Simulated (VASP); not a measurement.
# CdPd (P4/mmm) in VASP: single point with LDA

Aim: the single point of CdPd with LDA.

Everything below comes from runs of VASP 6.6.1. Logs are shortened: lines on timing, memory, paths and dates and some standing lists are left out, and cuts for length are marked.

## 1. The cell of the first run

It takes space group P4/mmm (No. 123, tetragonal). The conventional cell has a = 3.028 Å, b = 3.028 Å, c = 3.631 Å, α = 90.00°, β = 90.00°, γ = 90.00°. Cd (site symmetry 4/mmm) has 8 Pd at 2.81 Å and 6 Cd at 3.03 to 3.63 Å within 3.7 Å. Pd (site symmetry 4/mmm) has 8 Cd at 2.81 Å and 6 Pd at 3.03 to 3.63 Å within 3.7 Å.

## 2. Single point, LDA

INCAR reads:

```
SYSTEM = CdPd
ALGO = Normal
EDIFF = 1E-6
ENCUT = 500
GGA_COMPAT = .FALSE.
ISIF = 2
ISMEAR = 0
LASPH = .TRUE.
LCHARG = .FALSE.
LREAL = .FALSE.
LWAVE = .FALSE.
NBANDS = 18
NELM = 120
PREC = Accurate
SIGMA = 0.15
```

KPOINTS reads:

```
k-points
0
G
  16 16 14
  0 0 0
```

POSCAR reads:

```
CdPd
1.0
    3.0276000000      0.0000000000      0.0000000000
    0.0000000000      3.0276000000      0.0000000000
    0.0000000000      0.0000000000      3.6310000000
Cd Pd
1 1
Direct
    0.0000000000      0.0000000000      0.0000000000
    0.5000000000      0.5000000000      0.5000000000
```

Potentials or basis: VASP PAW LDA potentials, release 64 (Cd, Pd).

On the command line:

```console
$ cat potpaw_LDA.64/Cd/POTCAR potpaw_LDA.64/Pd/POTCAR > POTCAR
$ mpirun -np 1 vasp_std > vasp.out
```

OUTCAR:

```text
SYSTEM = CdPd
   EDIFF = 1E-6
   ENCUT = 500
   ISIF = 2
   ISMEAR = 0
   LASPH = .TRUE.
   LREAL = .FALSE.
   NELM = 120
   PREC = Accurate

 ion  position               nearest neighbor table
   1  0.000  0.000  0.000-   2 2.81   2 2.81   2 2.81   2 2.81   2 2.81   2 2.81   2 2.81   2 2.81

   2  0.500  0.500  0.500-   1 2.81   1 2.81   1 2.81   1 2.81   1 2.81   1 2.81   1 2.81   1 2.81

  LATTYP: Found a simple tetragonal cell.
 ALAT       =     3.0276000000
 C/A-ratio  =     1.1992997754

  Lattice vectors:

 A1 = (   3.0276000000,   0.0000000000,   0.0000000000)
 A2 = (   0.0000000000,   3.0276000000,   0.0000000000)
 A3 = (   0.0000000000,   0.0000000000,   3.6310000000)

Analysis of symmetry for initial positions (statically):
=====================================================================
 Subroutine PRICEL returns:
 Original cell was already a primitive cell.

 Routine SETGRP: Setting up the symmetry group for a
 simple tetragonal supercell.

 Subroutine GETGRP returns: Found 16 space group operations
 (whereof 16 operations were pure point group operations)
 out of a pool of 16 trial point group operations.

The static configuration has the point symmetry D_4h.

Analysis of symmetry for dynamics (positions and initial velocities):
=====================================================================
 Subroutine PRICEL returns:
 Original cell was already a primitive cell.

 Routine SETGRP: Setting up the symmetry group for a
 simple tetragonal supercell.

 Subroutine GETGRP returns: Found 16 space group operations
 (whereof 16 operations were pure point group operations)
 out of a pool of 16 trial point group operations.

The dynamic configuration has the point symmetry D_4h.

 Subroutine INISYM returns: Found 16 space group operations
 (whereof 16 operations are pure point group operations),
 and found     1 'primitive' translations

----------------------------------------------------------------------------------------

                                     Primitive cell

  volume of cell :      33.2831

  direct lattice vectors                    reciprocal lattice vectors
     3.027600000  0.000000000  0.000000000     0.330294623  0.000000000  0.000000000
     0.000000000  3.027600000  0.000000000     0.000000000  0.330294623  0.000000000
     0.000000000  0.000000000  3.631000000     0.000000000  0.000000000  0.275406224

  length of vectors
     3.027600000  3.027600000  3.631000000     0.330294623  0.330294623  0.275406224

  position of ions in fractional coordinates (direct lattice)
     0.000000000  0.000000000  0.000000000
     0.500000000  0.500000000  0.500000000

  ion indices of the primitive-cell ions
   primitive index   ion index
                 1           1
                 2           2

----------------------------------------------------------------------------------------

 KPOINTS: k-points

Automatic generation of k-mesh.
 Grid dimensions read from file:
 generate k-points for:   16   16   14

 Generating k-lattice:

  Cartesian coordinates                     Fractional coordinates (reciprocal lattice)
     0.020643414  0.000000000  0.000000000     0.062500000  0.000000000  0.000000000
     0.000000000  0.020643414  0.000000000     0.000000000  0.062500000  0.000000000
     0.000000000  0.000000000  0.019671873     0.000000000  0.000000000  0.071428571

  Length of vectors
     0.020643414  0.020643414  0.019671873

  Shift w.r.t. Gamma in fractional coordinates (k-lattice)
     0.000000000  0.000000000  0.000000000

 Subroutine IBZKPT returns following result:
 ===========================================

 Found    360 irreducible k-points:

 Following reciprocal coordinates:
            Coordinates               Weight
  0.000000  0.000000  0.000000      1.000000
  0.062500  0.000000  0.000000      4.000000
  0.125000  0.000000  0.000000      4.000000
  0.187500  0.000000  0.000000      4.000000
  0.250000  0.000000  0.000000      4.000000
  0.312500  0.000000  0.000000      4.000000
[... 16 lines left out ...]
  0.437500  0.125000  0.000000      8.000000
  0.500000  0.125000  0.000000      4.000000
 [... further k-points ...]
   k-points           NKPTS =    360   k-points in BZ     NKDIM =    360   number of bands    NBANDS=     18
   number of dos      NEDOS =    301   number of ions     NIONS =      2
   total plane-waves  NPLWV =  16128
   dimension x,y,z NGX =    24 NGY =   24 NGZ =   28
   dimension x,y,z NGXF=    48 NGYF=   48 NGZF=   56
   ions per type =               1   1
   NGX,Y,Z   is equivalent  to a cutoff of  13.18, 13.18, 12.82 a.u.
   NGXF,Y,Z  is equivalent  to a cutoff of  26.36, 26.36, 25.64 a.u.
 SYSTEM =  CdPd
   PREC   = accura    normal or accurate (medium, high low for compatibility)
   ISTART =      0    job   : 0-new  1-cont  2-samecut
   ICHARG =      2    charge: 1-file 2-atom 10-const
   ISPIN  =      1    spin polarized calculation?
   LNONCOLLINEAR =      F non collinear calculations
   LSORBIT =      F    spin-orbit coupling
   LASPH  =      T    aspherical Exc in radial PAW
   ENCUT  =  500.0 eV  36.75 Ry    6.06 a.u.   5.52  5.52  6.62*2*pi/ulx,y,z
   NELM   =    120;   NELMIN=  2; NELMDL= -5     # of ELM steps
   EDIFF  = 0.1E-05   stopping-criterion for ELM
   LREAL  =      F    real-space projection
   EDIFFG = 0.1E-04   stopping-criterion for IOM
   NSW    =      0    number of steps for IOM
   IBRION =     -1    ionic relax: 0-MD 1-quasi-New 2-CG
   NFREE  =      0    steps in history (QN), initial steepest desc. (CG)
   ISIF   =      2    stress and relaxation
   ISYM   =      2    0-nonsym 1-usesym 2-fastsym
   POTIM  = 0.5000    time-step for ionic-motion
   TEBEG  =    0.0;   TEEND  =   0.0 temperature during run
   PSTRESS=    0.0 pullay stress
   NELECT =      22.0000    total number of electrons
   NUPDOWN=      -1.0000    fix difference up-down
   EMIN   =  10.00;   EMAX   =-10.00  energy-range for DOS
   EFERMI =   0.00;   METHOD = LEGACY
   ISMEAR =     0;   SIGMA  =   0.15  broadening in eV -4-tet -1-fermi 0-gaus
   EFERMI_NEDOS =   21; number of points for ismear=-14 and -15
   IALGO  =     38    algorithm
   IMIX   =      4    mixing-type and parameters
     AMIX     =   0.40;   BMIX     =  1.00
     AMIX_MAG =   1.60;   BMIX_MAG =  1.00
  volume/ion in A,a.u.               =      16.64       112.30
  Fermi-wavevector in a.u.,A,eV,Ry     =   1.426072  2.694884 27.669896  2.033680
  Thomas-Fermi vector in A             =   2.546388
   LORBIT       =      0    0 simple, 1 ext, 2 COOP (PROOUT), +10 PAW based schemes
   GGA     = CA    functional components
   LHFCALC =     F    Hartree Fock is set to
   AEXX    =    0.0000 exact exchange contribution
   IVDW    =     0    specifies the selected vdW correction
   LEPSILON=     F    determine dielectric tensor
   LRPA    =     F    only Hartree local field effects (RPA)
 non-spin polarized calculation
 Gauss-broadening in eV      SIGMA  =   0.15
  energy-cutoff  :      500.00
  volume of cell :       33.28
 maximum number of plane-waves:       862
 NGX is ok and might be reduce to    24

 number of electron      21.9999995 magnetization

 Free energy of the ion-electron system (eV)
  ---------------------------------------------------
  ext. energy  EPLUGINS =         0.00000000
  ---------------------------------------------------
  free energy    TOTEN  =        -8.85146422 eV

  energy without entropy =       -8.84560906  energy(sigma->0) =       -8.84853664

 E-fermi :   6.2251     XC(G=0): -12.7914

 val. band max:        6.2066324756   @ k =   0.2500   0.0000   0.3571
 cond. band min:       6.2349647863   @ k =   0.2500   0.1875   0.4286
 fundamental gap:      0.0283323108
 Fermi energy:         6.2250798411

 k-point     1 :       0.0000    0.0000    0.0000
  band No.  band energies     occupation
      1      -3.1888      2.00000
      2      -3.0291      2.00000
      3      -2.4711      2.00000
      4      -2.1361      2.00000
      5      -2.1361      2.00000
      6      -1.8834      2.00000
[... 10 lines left out ...]
     17      21.0967      0.00000
     18      22.6398      0.00000

 k-point     2 :       0.0625    0.0000    0.0000
  band No.  band energies     occupation
      1      -3.1649      2.00000
      2      -2.9970      2.00000
      3      -2.4070      2.00000
      4      -2.1520      2.00000
      5      -2.1296      2.00000
      6      -1.8977      2.00000
[... 10 lines left out ...]
     17      21.6721      0.00000
     18      22.6753      0.00000

 k-point     3 :       0.1250    0.0000    0.0000
  band No.  band energies     occupation
      1      -3.1102      2.00000
      2      -2.9010      2.00000
      3      -2.2041      2.00000
      4      -2.1968      2.00000
      5      -2.1111      2.00000
      6      -1.9381      2.00000
[... 10 lines left out ...]
     17      22.7058      0.00000
     18      23.1849      0.00000

 k-point     4 :       0.1875    0.0000    0.0000
  band No.  band energies     occupation
      1      -3.0457      2.00000
      2      -2.7596      2.00000
      3      -2.2632      2.00000
      4      -2.0832      2.00000
      5      -1.9978      2.00000
      6      -1.8449      2.00000
[... 375 lines left out ...]
      4      -2.3089      2.00000
      5      -2.1084      2.00000
      6       0.3994      2.00000
[... 10 lines left out ...]
     17      19.3571      0.00000
     18      20.3013      0.00000

 k-point    23 :       0.4375    0.1250    0.0000
  band No.  band energies     occupation
      1      -2.6755      2.00000
      2      -2.5544      2.00000
      3      -2.4182      2.00000
      4      -2.2299      2.00000
      5      -2.1026      2.00000
      6       1.1649      2.00000
[... 10 lines left out ...]
     17      18.4074      0.00000
     18      19.3762      0.00000

 k-point    24 :       0.5000    0.1250    0.0000
  band No.  band energies     occupation
      1      -2.6623      2.00000
      2      -2.5698      2.00000
      3      -2.4346      2.00000
      4      -2.2024      2.00000
      5      -2.1006      2.00000
      6       1.6474      2.00000
[... 10 lines left out ...]
     17      17.6237      0.00000
     18      18.9836      0.00000

 [... further k-points ...]

------------------------ aborting loop because EDIFF is reached ----------------------------------------

  FORCE on cell =-STRESS in cart. coord.  units (eV):
  Direction    XX          YY          ZZ          XY          YZ          ZX
  --------------------------------------------------------------------------------------
  -------------------------------------------------------------------------------------
  Total       -1.0776248     -1.0776248     -0.8876868      0.0000000      0.0000000      0.0000000
  in kB      -51.8746192    -51.8746192    -42.7314000      0.0000000      0.0000000      0.0000000
  external PRESSURE =     -48.8268795 kB  Pullay stress =       0.0000000 kB

 VOLUME and BASIS-vectors are now :
 -----------------------------------------------------------------------------
  energy-cutoff  :      500.00
  volume of cell :       33.28
      direct lattice vectors                 reciprocal lattice vectors
     3.027600000  0.000000000  0.000000000     0.330294623  0.000000000  0.000000000
     0.000000000  3.027600000  0.000000000     0.000000000  0.330294623  0.000000000
     0.000000000  0.000000000  3.631000000     0.000000000  0.000000000  0.275406224

 POSITION                                       TOTAL-FORCE (eV/Angst)
 -----------------------------------------------------------------------------------
      0.00000      0.00000      0.00000         0.000000      0.000000      0.000000
      1.51380      1.51380      1.81550         0.000000      0.000000      0.000000
 -----------------------------------------------------------------------------------
    total drift:                                0.000000      0.000000     -0.000000

  FREE ENERGIE OF THE ION-ELECTRON SYSTEM (eV)
  ---------------------------------------------------
  free  energy   TOTEN  =        -8.8514642233 eV

  energy  without entropy=       -8.8456090604  energy(sigma->0) =       -8.84853664
```

Wall time 2 min (1 thread of AMD EPYC 7R43 (Zen 3), shared host); peak memory 0.27 GiB.

Results:

```
Free energy            : -8.8515 eV
Pressure               : -4.9 GPa
Band gap on the k mesh : zero (bands 11 and 12 overlap by 5.41 eV)
```

Caveat: the cell stands under tension.

The gap in the log of VASP goes by the Fermi energy; the results here count the filled bands.